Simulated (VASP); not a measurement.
# Ni (P6/mmm) in VASP: notebook

Runs on Ni. Level: RPBE. Tasks: single point.

Everything below comes from runs of VASP 6.6.1. Logs are shortened: lines on timing, memory, paths and dates and some standing lists are left out, and cuts for length are marked.

## (1) The cell of the first run

Symmetry: P6/mmm, No. 191, hexagonal system. Conventional cell: a = 4.032 Å, b = 4.032 Å, c = 2.427 Å, α = 90.00°, β = 90.00°, γ = 120.00°. Within 3.2 Å of Ni (site symmetry 6/mmm) lie 14 Ni at 2.43 to 2.63 Å. Within 3.1 Å of Ni (site symmetry -6m2) lie 11 Ni at 2.33 to 2.63 Å.

## (2) Single point, RPBE

File INCAR:

```
SYSTEM = Ni
ALGO = Normal ; EDIFF = 1E-6
ENCUT = 520 ; GGA = RP
ISIF = 2 ; ISMEAR = -1
LASPH = .TRUE. ; LCHARG = .FALSE.
LREAL = .FALSE. ; LWAVE = .FALSE.
NBANDS = 22 ; NELM = 80
PREC = Accurate ; SIGMA = 0.1
```

File KPOINTS:

```
k-points
0
G
  9 9 13
  0 0 0
```

File POSCAR:

```
Ni
1.0
    4.0320739648      0.0000000000      0.0000000000
   -2.0160369824      3.4918784835      0.0000000000
    0.0000000000      0.0000000000      2.4269998947
Ni
3
Direct
    0.0000000000      1.0000000000      0.0000000000
    0.3333333333      0.6666666667      0.5000000000
    0.6666666667      0.3333333333      0.5000000000
```

Potentials or basis: VASP PAW PBE potentials, release 64 (Ni).

Started as:

```sh
> cat potpaw_PBE.64/Ni/POTCAR > POTCAR
> mpirun -np 1 vasp_std > vasp.out
```

OUTCAR:

```text
SYSTEM = Ni
   EDIFF = 1E-6
   ENCUT = 520
   GGA = RP
   ISIF = 2
   ISMEAR = -1
   LASPH = .TRUE.
   LREAL = .FALSE.
   NELM = 80
   PREC = Accurate

 ion  position               nearest neighbor table
   1  0.000  0.000  0.000-   2 2.63   3 2.63   2 2.63   3 2.63   3 2.63   3 2.63   2 2.63   2 2.63
                             3 2.63   3 2.63   2 2.63   2 2.63
   2  0.333  0.667  0.500-   3 2.33   3 2.33   3 2.33   1 2.63   1 2.63   1 2.63   1 2.63   1 2.63
                             1 2.63
   3  0.667  0.333  0.500-   2 2.33   2 2.33   2 2.33   1 2.63   1 2.63   1 2.63   1 2.63   1 2.63
                             1 2.63

  LATTYP: Found a hexagonal cell.
 ALAT       =     4.0320739648
 C/A-ratio  =     0.6019234557

  Lattice vectors:

 A1 = (   4.0320739648,   0.0000000000,   0.0000000000)
 A2 = (  -2.0160369824,   3.4918784835,   0.0000000000)
 A3 = (   0.0000000000,   0.0000000000,   2.4269998947)

Analysis of symmetry for initial positions (statically):
=====================================================================
 Subroutine PRICEL returns:
 Original cell was already a primitive cell.

 Routine SETGRP: Setting up the symmetry group for a
 hexagonal supercell.

 Subroutine GETGRP returns: Found 24 space group operations
 (whereof 24 operations were pure point group operations)
 out of a pool of 24 trial point group operations.

The static configuration has the point symmetry D_6h.

Analysis of symmetry for dynamics (positions and initial velocities):
=====================================================================
 Subroutine PRICEL returns:
 Original cell was already a primitive cell.

 Routine SETGRP: Setting up the symmetry group for a
 hexagonal supercell.

 Subroutine GETGRP returns: Found 24 space group operations
 (whereof 24 operations were pure point group operations)
 out of a pool of 24 trial point group operations.

The dynamic configuration has the point symmetry D_6h.

 Subroutine INISYM returns: Found 24 space group operations
 (whereof 24 operations are pure point group operations),
 and found     1 'primitive' translations

----------------------------------------------------------------------------------------

                                     Primitive cell

  volume of cell :      34.1710

  direct lattice vectors                    reciprocal lattice vectors
     4.032073965  0.000000000  0.000000000     0.248011323  0.143189404  0.000000000
    -2.016036982  3.491878483  0.000000000     0.000000000  0.286378809  0.000000000
     0.000000000  0.000000000  2.426999895     0.000000000  0.000000000  0.412031332

  length of vectors
     4.032073965  4.032073965  2.426999895     0.286378809  0.286378809  0.412031332

  position of ions in fractional coordinates (direct lattice)
     0.000000000  0.000000000  0.000000000
     0.333333333  0.666666667  0.500000000
     0.666666667  0.333333333  0.500000000

  ion indices of the primitive-cell ions
   primitive index   ion index
                 1           1
                 2           2
                 3           3

----------------------------------------------------------------------------------------

 KPOINTS: k-points

Automatic generation of k-mesh.
 Grid dimensions read from file:
 generate k-points for:    9    9   13

 Generating k-lattice:

  Cartesian coordinates                     Fractional coordinates (reciprocal lattice)
     0.027556814  0.015909934  0.000000000     0.111111111 -0.000000000  0.000000000
     0.000000000  0.031819868  0.000000000     0.000000000  0.111111111  0.000000000
     0.000000000  0.000000000  0.031694718     0.000000000  0.000000000  0.076923077

  Length of vectors
     0.031819868  0.031819868  0.031694718

  Shift w.r.t. Gamma in fractional coordinates (k-lattice)
     0.000000000  0.000000000  0.000000000

 Subroutine IBZKPT returns following result:
 ===========================================

 Found     84 irreducible k-points:

 Following reciprocal coordinates:
            Coordinates               Weight
  0.000000  0.000000  0.000000      1.000000
  0.111111 -0.000000  0.000000      6.000000
  0.222222  0.000000  0.000000      6.000000
  0.333333  0.000000  0.000000      6.000000
  0.444444  0.000000  0.000000      6.000000
  0.111111  0.111111  0.000000      6.000000
[... 16 lines left out ...]
  0.333333  0.222222  0.076923     24.000000
  0.333333  0.333333  0.076923      4.000000
 [... further k-points ...]
   k-points           NKPTS =     84   k-points in BZ     NKDIM =     84   number of bands    NBANDS=     22
   number of dos      NEDOS =    301   number of ions     NIONS =      3
   total plane-waves  NPLWV =  16200
   dimension x,y,z NGX =    30 NGY =   30 NGZ =   18
   dimension x,y,z NGXF=    60 NGYF=   60 NGZF=   36
   ions per type =               3
   NGX,Y,Z   is equivalent  to a cutoff of  12.37, 12.37, 12.33 a.u.
   NGXF,Y,Z  is equivalent  to a cutoff of  24.74, 24.74, 24.66 a.u.
 SYSTEM =  Ni
   PREC   = accura    normal or accurate (medium, high low for compatibility)
   ISTART =      0    job   : 0-new  1-cont  2-samecut
   ICHARG =      2    charge: 1-file 2-atom 10-const
   ISPIN  =      1    spin polarized calculation?
   LNONCOLLINEAR =      F non collinear calculations
   LSORBIT =      F    spin-orbit coupling
   LASPH  =      T    aspherical Exc in radial PAW
   ENCUT  =  520.0 eV  38.22 Ry    6.18 a.u.   7.50  7.50  4.51*2*pi/ulx,y,z
   NELM   =     80;   NELMIN=  2; NELMDL= -5     # of ELM steps
   EDIFF  = 0.1E-05   stopping-criterion for ELM
   LREAL  =      F    real-space projection
   EDIFFG = 0.1E-04   stopping-criterion for IOM
   NSW    =      0    number of steps for IOM
   IBRION =     -1    ionic relax: 0-MD 1-quasi-New 2-CG
   NFREE  =      0    steps in history (QN), initial steepest desc. (CG)
   ISIF   =      2    stress and relaxation
   ISYM   =      2    0-nonsym 1-usesym 2-fastsym
   POTIM  = 0.5000    time-step for ionic-motion
   TEBEG  =    0.0;   TEEND  =   0.0 temperature during run
   PSTRESS=    0.0 pullay stress
   NELECT =      30.0000    total number of electrons
   NUPDOWN=      -1.0000    fix difference up-down
   EMIN   =  10.00;   EMAX   =-10.00  energy-range for DOS
   EFERMI =   0.00;   METHOD = LEGACY
   ISMEAR =    -1;   SIGMA  =   0.10  broadening in eV -4-tet -1-fermi 0-gaus
   EFERMI_NEDOS =   21; number of points for ismear=-14 and -15
   IALGO  =     38    algorithm
   IMIX   =      4    mixing-type and parameters
     AMIX     =   0.40;   BMIX     =  1.00
     AMIX_MAG =   1.60;   BMIX_MAG =  1.00
  volume/ion in A,a.u.               =      11.39        76.87
  Fermi-wavevector in a.u.,A,eV,Ry     =   1.567579  2.962295 33.433653  2.457304
  Thomas-Fermi vector in A             =   2.669738
   LORBIT       =      0    0 simple, 1 ext, 2 COOP (PROOUT), +10 PAW based schemes
   GGA     = RP    functional components
   LHFCALC =     F    Hartree Fock is set to
   AEXX    =    0.0000 exact exchange contribution
   IVDW    =     0    specifies the selected vdW correction
   LEPSILON=     F    determine dielectric tensor
   LRPA    =     F    only Hartree local field effects (RPA)
 non-spin polarized calculation
  energy-cutoff  :      520.00
  volume of cell :       34.17
 maximum number of plane-waves:       939
 NGX is ok and might be reduce to    30
   NGX = 15   NGY = 15   NGZ =  9

 number of electron      29.9999985 magnetization

 Free energy of the ion-electron system (eV)
  ---------------------------------------------------
  ext. energy  EPLUGINS =         0.00000000
  ---------------------------------------------------
  free energy    TOTEN  =       -14.51607182 eV

  energy without entropy =      -14.24658806  energy(sigma->0) =      -14.38132994

 E-fermi :   8.7374     XC(G=0): -12.8509

 val. band max:        8.7356210922   @ k =   0.3333   0.3333   0.3846
 cond. band min:       8.7375306858   @ k =   0.3333   0.2222   0.3846
 fundamental gap:      0.0019095937
 Fermi energy:         8.7373506592

 k-point     1 :       0.0000    0.0000    0.0000
  band No.  band energies     occupation
      1       0.1966      2.00000
      2       5.1295      2.00000
      3       6.1777      2.00000
      4       6.1777      2.00000
      5       6.2014      2.00000
      6       6.2014      2.00000
[... 14 lines left out ...]
     21      16.9794      0.00000
     22      17.1073      0.00000

 k-point     2 :       0.1111   -0.0000    0.0000
  band No.  band energies     occupation
      1       0.3597      2.00000
      2       5.1306      2.00000
      3       5.8103      2.00000
      4       6.0149      2.00000
      5       6.1246      2.00000
      6       6.4795      2.00000
[... 14 lines left out ...]
     21      17.7683      0.00000
     22      18.4715      0.00000

 k-point     3 :       0.2222    0.0000    0.0000
  band No.  band energies     occupation
      1       0.8402      2.00000
      2       5.0164      2.00000
      3       5.4269      2.00000
      4       5.8429      2.00000
      5       5.9712      2.00000
      6       6.4942      2.00000
[... 14 lines left out ...]
     21      19.2324      0.00000
     22      21.2334      0.00000

 k-point     4 :       0.3333    0.0000    0.0000
  band No.  band energies     occupation
      1       1.6091      2.00000
      2       4.6276      2.00000
      3       4.8969      2.00000
      4       5.8182      2.00000
      5       6.0259      2.00000
      6       6.3848      2.00000
[... 14 lines left out ...]
     21      21.1781      0.00000
     22      24.2405      0.00000

 k-point     5 :       0.4444    0.0000    0.0000
  band No.  band energies     occupation
      1       2.6046      2.00000
      2       3.7070      2.00000
      3       4.6203      2.00000
      4       5.9960      2.00000
      5       6.1130      2.00000
      6       6.2056      2.00000
[... 417 lines left out ...]
 k-point    22 :       0.2222    0.2222    0.0769
  band No.  band energies     occupation
      1       2.1834      2.00000
      2       4.5432      2.00000
      3       4.7832      2.00000
      4       5.9136      2.00000
      5       6.2640      2.00000
      6       6.5097      2.00000
[... 14 lines left out ...]
     21      24.8257      0.00000
     22      24.9700      0.00000

 k-point    23 :       0.3333    0.2222    0.0769
  band No.  band energies     occupation
      1       3.0837      2.00000
      2       3.9828      2.00000
      3       4.4553      2.00000
      4       6.1085      2.00000
      5       6.2314      2.00000
      6       6.3861      2.00000
[... 14 lines left out ...]
     21      22.5858      0.00000
     22      26.7672      0.00000

 k-point    24 :       0.3333    0.3333    0.0769
  band No.  band energies     occupation
      1       3.7144      2.00000
      2       3.9481      2.00000
      3       3.9481      2.00000
      4       6.2157      2.00000
      5       6.2157      2.00000
      6       6.4038      2.00000
[... 14 lines left out ...]
     21      19.9927      0.00000
     22      28.1567      0.00000

 [... further k-points ...]
[... 5 lines left out ...]
  --------------------------------------------------------------------------------------
  -------------------------------------------------------------------------------------
  Total        0.0542538      0.0542538      0.0238523      0.0000000      0.0000000      0.0000000
  in kB        2.5438029      2.5438029      1.1183641      0.0000000      0.0000000      0.0000000
  external PRESSURE =       2.0686566 kB  Pullay stress =       0.0000000 kB

 VOLUME and BASIS-vectors are now :
 -----------------------------------------------------------------------------
  energy-cutoff  :      520.00
  volume of cell :       34.17
      direct lattice vectors                 reciprocal lattice vectors
     4.032073965  0.000000000  0.000000000     0.248011323  0.143189404  0.000000000
    -2.016036982  3.491878483  0.000000000     0.000000000  0.286378809  0.000000000
     0.000000000  0.000000000  2.426999895     0.000000000  0.000000000  0.412031332

 POSITION                                       TOTAL-FORCE (eV/Angst)
 -----------------------------------------------------------------------------------
      0.00000      0.00000      0.00000        -0.000000      0.000000      0.000000
     -0.00000      2.32792      1.21350        -0.000000      0.000000      0.000000
      2.01604      1.16396      1.21350         0.000000     -0.000000      0.000000
 -----------------------------------------------------------------------------------
    total drift:                               -0.000000      0.000000      0.000000

  FREE ENERGIE OF THE ION-ELECTRON SYSTEM (eV)
  ---------------------------------------------------
  free  energy   TOTEN  =       -14.5160718239 eV

  energy  without entropy=      -14.2465880624  energy(sigma->0) =      -14.38132994
```

Wall time 50 s (1 thread of Intel Xeon Platinum 8259CL at 2.50GHz (Skylake/Cascade Lake), shared host); peak memory 0.17 GiB.

Results:

- Free energy: -14.5161 eV
- Pressure: 0.2 GPa
- Band gap on the k mesh: zero (band 15 reaches 9.09 eV, above the bottom of band 16 at 8.56 eV)

Caveat: the PAW data sets were made with another functional, which shifts forces and pressure a little; the run has no spin polarisation.

(Part 1 of 2 ends here.)
